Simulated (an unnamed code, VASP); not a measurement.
One calculation of CuO, two programs

```
CELL_PARAMETERS angstrom
2.83633 0.00000 0.00000
-1.41816 2.45633 0.00000
0.00000 0.00000 2.76811
ATOMIC_POSITIONS crystal
Cu 0.00000 0.00000 0.00000
O 0.66667 0.33333 0.50000
```

Alike in both runs: task single point; functional LDA; k mesh 8 × 8 × 7; occupations gaussian, width 0.05 eV; collinear spin; Hubbard terms Cu d U = 6.0 eV.

```csv
,VASP,unnamed code
version,VASP 6.6.1,unnamed code
potentials or method,"VASP PAW LDA potentials, release 64 (Cu_sv_GW, O)","scalar-relativistic, plane waves, PAW"
plane-wave cutoff (eV),820,420
valence electrons in the cell,25,25
```

VASP gave:

* gap on the k mesh at the Fermi level (eV): none
* pressure (GPa): -16.4
* traceless stress, the component that is largest in VASP (GPa): -8.59
* net moment per atom (μB): 0.50
* size of the moment on the site where the two differ most (μB): 0.47

Task: Estimate the unnamed code's values.

Result: gap on the k mesh at the Fermi level (eV): none; pressure (GPa): -10.1; traceless stress, the component that is largest in VASP (GPa): -6.00; net moment per atom (μB): 0.50; size of the moment on the site where the two differ most (μB): 0.61.

LDA's correlation is that of Perdew and Zunger in VASP and of Perdew and Wang (1992) in the unnamed code. Site moments also hang on the region over which each program counts them. The programs project onto different local orbitals, so the same U acts differently, and such runs can settle in different states. A gap of «none» marks a metal or a gap that the smearing closes. The unnamed code's warnings: filled band counts differ across k points.

How long it took:

- unnamed code: 3.1 s of wall time on 2 threads of an Intel Xeon Platinum 8488C (Sapphire Rapids), started by `dft run input.yaml --threads 2 --pin off --max-ram 3072MiB --backend cpu --events-out ev --progress --plain --runs-dir out`.

Each run was timed once on a host shared with other jobs, which can slow it. A run may also have computed things that aren't shown. The unnamed code was a development build. These times show the scale of the cost.
